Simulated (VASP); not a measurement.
# MgTl (Pm-3m) in VASP: notebook

The runs below take MgTl through single point, with LDA.

All numbers are computed with VASP 6.6.1; they aren't measurements. Logs are shortened: lines on timing, memory, paths and dates and some standing lists are left out, and cuts for length are marked.

## 1. The cell of the first run

It takes space group Pm-3m (No. 221, cubic). Conventional cell: a = 3.676 Å, b = 3.676 Å, c = 3.676 Å, α = 90.00°, β = 90.00°, γ = 90.00°. Within 4.2 Å of Mg (site symmetry m-3m) lie 8 Tl at 3.18 Å and 6 Mg at 3.68 Å. Tl (site symmetry m-3m) has 8 Mg at 3.18 Å and 6 Tl at 3.68 Å within 4.2 Å.

## 2. Single point, LDA

The input, INCAR:

```
ALGO     = Normal         # electronic algorithm
EDIFF    = 1E-6           # SCF threshold, eV
ENCUT    = 600            # plane-wave cutoff, eV
GGA      = CA             # functional
GGA_COMPAT= F            
ISIF     = 2              # what is computed and relaxed
ISMEAR   = 1              # smearing method
LASPH    = T              # aspherical terms in the spheres
LCHARG   = F              # write CHGCAR
LREAL    = F              # projectors in reciprocal space
LWAVE    = F              # write WAVECAR
NBANDS   = 14             # bands
NELM     = 120            # most SCF steps
PREC     = Accurate       # precision mode
SIGMA    = 0.15           # smearing width, eV
```

The input, KPOINTS:

```
k-points
0
Gamma
  8 8 8
```

The input, POSCAR:

```
MgTl
1.0
    3.6757423171      0.0000000000      0.0000000000
    0.0000000000      3.6757423171      0.0000000000
    0.0000000000      0.0000000000      3.6757423171
Mg Tl
1 1
Direct
    0.0000000000      0.0000000000      0.0000000000
    0.5000000000      0.5000000000      0.5000000000
```

Potentials or basis: VASP PAW LDA potentials, release 64 (Mg, Tl_d).

Command:

```
> cat potpaw_LDA.64/Mg/POTCAR potpaw_LDA.64/Tl_d/POTCAR > POTCAR
> mpirun -np 1 vasp_std > vasp.out
```

OUTCAR:

```text
EDIFF = 1E-6
   ENCUT = 600
   GGA = CA
   ISIF = 2
   ISMEAR = 1
   LASPH = T
   LREAL = F
   NELM = 120
   PREC = Accurate

 ion  position               nearest neighbor table
   1  0.000  0.000  0.000-   2 3.18   2 3.18   2 3.18   2 3.18   2 3.18   2 3.18   2 3.18   2 3.18

   2  0.500  0.500  0.500-   1 3.18   1 3.18   1 3.18   1 3.18   1 3.18   1 3.18   1 3.18   1 3.18

  LATTYP: Found a simple cubic cell.
 ALAT       =     3.6757423171

  Lattice vectors:

 A1 = (   3.6757423171,   0.0000000000,   0.0000000000)
 A2 = (   0.0000000000,   3.6757423171,   0.0000000000)
 A3 = (   0.0000000000,   0.0000000000,   3.6757423171)

Analysis of symmetry for initial positions (statically):
=====================================================================
 Subroutine PRICEL returns:
 Original cell was already a primitive cell.

 Routine SETGRP: Setting up the symmetry group for a
 simple cubic supercell.

 Subroutine GETGRP returns: Found 48 space group operations
 (whereof 48 operations were pure point group operations)
 out of a pool of 48 trial point group operations.

The static configuration has the point symmetry O_h .

Analysis of symmetry for dynamics (positions and initial velocities):
=====================================================================
 Subroutine PRICEL returns:
 Original cell was already a primitive cell.

 Routine SETGRP: Setting up the symmetry group for a
 simple cubic supercell.

 Subroutine GETGRP returns: Found 48 space group operations
 (whereof 48 operations were pure point group operations)
 out of a pool of 48 trial point group operations.

The dynamic configuration has the point symmetry O_h .

 Subroutine INISYM returns: Found 48 space group operations
 (whereof 48 operations are pure point group operations),
 and found     1 'primitive' translations

----------------------------------------------------------------------------------------

                                     Primitive cell

  volume of cell :      49.6633

  direct lattice vectors                    reciprocal lattice vectors
     3.675742317  0.000000000  0.000000000     0.272053891  0.000000000  0.000000000
     0.000000000  3.675742317  0.000000000     0.000000000  0.272053891  0.000000000
     0.000000000  0.000000000  3.675742317     0.000000000  0.000000000  0.272053891

  length of vectors
     3.675742317  3.675742317  3.675742317     0.272053891  0.272053891  0.272053891

  position of ions in fractional coordinates (direct lattice)
     0.000000000  0.000000000  0.000000000
     0.500000000  0.500000000  0.500000000

  ion indices of the primitive-cell ions
[... 89 lines left out ...]
   EFERMI =   0.00;   METHOD = LEGACY
   ISMEAR =     1;   SIGMA  =   0.15  broadening in eV -4-tet -1-fermi 0-gaus
   EFERMI_NEDOS =   21; number of points for ismear=-14 and -15
   IALGO  =     38    algorithm
   IMIX   =      4    mixing-type and parameters
     AMIX     =   0.40;   BMIX     =  1.00
     AMIX_MAG =   1.60;   BMIX_MAG =  1.00
  volume/ion in A,a.u.               =      24.83       167.57
  Fermi-wavevector in a.u.,A,eV,Ry     =   1.098399  2.075673 16.415167  1.206481
  Thomas-Fermi vector in A             =   2.234776
   LORBIT       =      0    0 simple, 1 ext, 2 COOP (PROOUT), +10 PAW based schemes
   GGA     = CA    functional components
   LHFCALC =     F    Hartree Fock is set to
   AEXX    =    0.0000 exact exchange contribution
   IVDW    =     0    specifies the selected vdW correction
   LEPSILON=     F    determine dielectric tensor
   LRPA    =     F    only Hartree local field effects (RPA)
 non-spin polarized calculation
 Methfessel and Paxton  Order N= 1 SIGMA  =   0.15
  energy-cutoff  :      600.00
  volume of cell :       49.66
 maximum number of plane-waves:      1682
 NGX is ok and might be reduce to    30

 number of electron      14.9999995 magnetization

 Free energy of the ion-electron system (eV)
  ---------------------------------------------------
  ext. energy  EPLUGINS =         0.00000000
  ---------------------------------------------------
  free energy    TOTEN  =        -5.00520061 eV

  energy without entropy =       -5.00267002  energy(sigma->0) =       -5.00435708

 E-fermi :   5.0351     XC(G=0):  -9.8372

 val. band max:        5.0296400741   @ k =   0.2500   0.2500   0.2500
 cond. band min:       5.2829633181   @ k =   0.3750   0.2500   0.2500
 fundamental gap:      0.2533232440
 Fermi energy:         5.0351194102

 k-point     1 :       0.0000    0.0000    0.0000
  band No.  band energies     occupation
      1      -6.6533      2.00000
      2      -6.6533      2.00000
      3      -6.3335      2.00000
      4      -6.3335      2.00000
      5      -6.3335      2.00000
      6      -4.3305      2.00000
      7       7.4242     -0.00000
      8       7.4242     -0.00000
      9       7.4242     -0.00000
     10       8.1256      0.00000
     11      10.3674      0.00000
     12      10.3674      0.00000
     13      18.1075      0.00000
     14      18.1075      0.00000
[... 377 lines left out ...]
      1      -6.6227      2.00000
      2      -6.4672      2.00000
      3      -6.4644      2.00000
      4      -6.4432      2.00000
      5      -6.1945      2.00000
      6      -0.7595      2.00000
      7       2.1904      2.00000
      8       3.7044      2.00000
      9       5.7991     -0.00000
     10       9.5237      0.00000
     11      10.7999      0.00000
     12      12.8045      0.00000
     13      12.9625      0.00000
     14      16.2059      0.00000

 [... further k-points ...]

------------------------ aborting loop because EDIFF is reached ----------------------------------------

  FORCE on cell =-STRESS in cart. coord.  units (eV):
  Direction    XX          YY          ZZ          XY          YZ          ZX
  --------------------------------------------------------------------------------------
  -------------------------------------------------------------------------------------
  Total       -1.1511323     -1.1511323     -1.1511323      0.0000000     -0.0000000      0.0000000
  in kB      -37.1364732    -37.1364732    -37.1364732      0.0000000     -0.0000000      0.0000000
  external PRESSURE =     -37.1364732 kB  Pullay stress =       0.0000000 kB

 VOLUME and BASIS-vectors are now :
 -----------------------------------------------------------------------------
  energy-cutoff  :      600.00
  volume of cell :       49.66
      direct lattice vectors                 reciprocal lattice vectors
     3.675742317  0.000000000  0.000000000     0.272053891  0.000000000  0.000000000
     0.000000000  3.675742317  0.000000000     0.000000000  0.272053891  0.000000000
     0.000000000  0.000000000  3.675742317     0.000000000  0.000000000  0.272053891

 POSITION                                       TOTAL-FORCE (eV/Angst)
 -----------------------------------------------------------------------------------
      0.00000      0.00000      0.00000         0.000000      0.000000      0.000000
      1.83787      1.83787      1.83787         0.000000      0.000000      0.000000
 -----------------------------------------------------------------------------------
    total drift:                                0.000000      0.000000      0.000000

  FREE ENERGIE OF THE ION-ELECTRON SYSTEM (eV)
  ---------------------------------------------------
  free  energy   TOTEN  =        -5.0052006114 eV

  energy  without entropy=       -5.0026700250  energy(sigma->0) =       -5.00435708
```

OSZICAR:

```text
N       E                     dE             d eps       ncg     rms          rms(c)
DAV:   1     0.615115566485E+02    0.61512E+02   -0.76700E+03   996   0.100E+03
DAV:   2    -0.396302506463E+01   -0.65475E+02   -0.62682E+02  1142   0.211E+02
DAV:   3    -0.510467316104E+01   -0.11416E+01   -0.11391E+01  1244   0.242E+01
DAV:   4    -0.511093523767E+01   -0.62621E-02   -0.62617E-02  1172   0.195E+00
DAV:   5    -0.511102171113E+01   -0.86473E-04   -0.86473E-04  1292   0.222E-01    0.245E+00
DAV:   6    -0.503711841694E+01    0.73903E-01   -0.54851E-02  1196   0.192E+00    0.167E+00
DAV:   7    -0.500642020635E+01    0.30698E-01   -0.34900E-02  1154   0.145E+00    0.590E-01
DAV:   8    -0.500526607845E+01    0.11541E-02   -0.29171E-03  1238   0.369E-01    0.513E-02
DAV:   9    -0.500520429693E+01    0.61782E-04   -0.17514E-04  1160   0.816E-02    0.170E-02
DAV:  10    -0.500520063448E+01    0.36625E-05   -0.77266E-06  1268   0.167E-02    0.556E-03
DAV:  11    -0.500520061142E+01    0.23058E-07   -0.44387E-07   868   0.443E-03
   1 F= -.50052006E+01 E0= -.50043571E+01  d E =-.253059E-02
```

It took 19 s on 1 thread of Intel Xeon (Emerald Rapids), shared host; peak memory 0.17 GiB.

Results:

```
Free energy            : -5.0052 eV
Pressure               : -3.7 GPa
Band gap on the k mesh : zero (an odd number of electrons rules out a gap without spin polarisation)
```

Levels at points of the mesh, in eV from the Fermi level:
```
           k point  band 6  band 7  band 8  band 9  band 10  band 11
(0.00, 0.00, 0.00)   -9.37    2.39    2.39    2.39     3.09     5.33
(0.50, 0.00, 0.00)   -7.26   -4.71    4.56    4.56     5.75     6.15
(0.50, 0.50, 0.00)   -5.47   -2.42   -2.42   -0.30     6.96     7.93
(0.50, 0.50, 0.50)   -3.77   -0.19   -0.19   -0.19     1.96     2.10
```

Caveat: the cell stands under tension; spin-orbit coupling is left out, which moves the levels of the heavy elements.

## 3. Single point, LDA

This run uses another cell than the first one, of 23.40 Å³/atom.

The input, INCAR:

```
  PREC = Accurate
  ENCUT = 600
  EDIFF = 1E-6
  ISMEAR = 1
  SIGMA = 0.15
  LREAL = F
  LASPH = T
  NELM = 120
  ALGO = Normal
  ISIF = 2
  LWAVE = F
  LCHARG = T
  GGA = CA
  LELF = T
  LVHAR = T
  NBANDS = 14
  GGA_COMPAT = F
```

The input, KPOINTS:

```
regular mesh
0
Gamma
  8 8 8
```

The input, POSCAR:

```
MgTl
1.0
    3.6036502730      0.0000000000      0.0000000000
    0.0000000000      3.6036502730      0.0000000000
    0.0000000000      0.0000000000      3.6036502730
Mg Tl
1 1
Direct
    0.0000000000      0.0000000000      0.0000000000
    0.5000000000      0.5000000000      0.5000000000
```

Potentials or basis: VASP PAW LDA potentials, release 64 (Mg, Tl_d).

Command:

```
> cat potpaw_LDA.64/Mg/POTCAR potpaw_LDA.64/Tl_d/POTCAR > POTCAR
> mpirun -np 1 vasp_std > vasp.out
```

Run time: 38 s. Hardware: 1 thread of Intel Xeon (Emerald Rapids), shared host; peak memory 0.17 GiB.

Results (log left out):

| Quantity | Value |
| --- | --- |
| Free energy | -5.0540 eV |
| Pressure | -1.7 GPa |
| Band gap on the k mesh | zero (an odd number of electrons rules out a gap without spin polarisation) |

Levels at points of the mesh, in eV from the Fermi level:
```tsv
k point	band 5	band 6	band 7	band 8	band 9	band 10	band 11	band 12
(0.00, 0.00, 0.00)	-11.44	-9.74	2.46	2.46	2.46	3.59	5.44	5.44
(0.50, 0.00, 0.00)	-11.42	-7.45	-4.95	4.73	4.73	6.16	6.18	7.22
(0.50, 0.50, 0.00)	-11.23	-5.50	-2.61	-2.61	-0.20	7.35	8.24	8.85
(0.50, 0.50, 0.50)	-11.22	-3.62	-0.30	-0.30	-0.30	2.18	2.18	2.18
```

Caveat: spin-orbit coupling is left out, which moves the levels of the heavy elements.

The gap in the log of VASP goes by the Fermi energy; the results here count the filled bands.